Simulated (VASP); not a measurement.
Write the native input for VASP 6.6.1 that does the following.

| Item | Value |
| --- | --- |
| Task | electric field gradients |
| Functional | PBE |
| Potentials or basis | VASP PAW PBE potentials, release 64 (Gd) |
| Cutoff | 520 eV |
| k mesh | 13 × 13 × 13 |
| Occupations | fermi-dirac, width 0.05 eV |
| Spin | collinear spin, ferromagnetic start |
| Starting moments | [7.0] μB |
| Dipole correction | no |
| Further INCAR settings | ALGO = Normal; EDIFF = 1e-08; NBANDS = 19 |

The structure of Gd lies in POSCAR:

```
Gd
1.0
   -2.0626457253      2.0626457253      2.0626457253
    2.0626457253     -2.0626457253      2.0626457253
    2.0626457253      2.0626457253     -2.0626457253
Gd
1
Direct
    0.0000000000      0.0000000000      0.0000000000
```

This isn't the form of Gd at room conditions, which is hcp.

The input as run:

INCAR

```
SYSTEM = Gd
PREC     = Accurate       ! precision mode
ENCUT    = 520            ! plane-wave cutoff, eV
EDIFF    = 1E-8           ! SCF threshold, eV
ISMEAR   = -1             ! smearing method
SIGMA    = 0.05           ! smearing width, eV
LREAL    = .False.        ! projectors in reciprocal space
LASPH    = .True.         ! aspherical terms in the spheres
NELM     = 150            ! most SCF steps
ALGO     = Normal         ! electronic algorithm
ISIF     = 2              ! what is computed and relaxed
LWAVE    = .False.        ! write WAVECAR
LCHARG   = .False.        ! write CHGCAR
ISPIN    = 2              ! spin polarisation
MAGMOM   = 7              ! initial moments
LORBIT   = 11             ! projections on sites
LMAXMIX  = 6              ! l up to which the mixer works
GGA      = PE             ! functional
LEFG     = .True.       
NBANDS   = 19             ! bands
```

KPOINTS

```
Automatic mesh
0
Gamma
  13 13 13
  0 0 0
```

Potentials or basis: VASP PAW PBE potentials, release 64 (Gd).

The run is started by

```console
$ cat potpaw_PBE.64/Gd/POTCAR > POTCAR
$ mpirun -np 1 vasp_std > vasp.out
```

It gave:

The pressure is -1.7 GPa, the net moment is 7.66 μB per cell and the site moments are Gd +7.00 μB. The largest electric field gradient by atom is zero within the noise of the run. The valence electrons inside the program's atomic spheres are Gd 15.18.

It took 3.5 min on 1 thread of Intel(R) Xeon(R) Platinum 8559C (Emerald Rapids), on a shared host, peak memory 0.25 GiB.
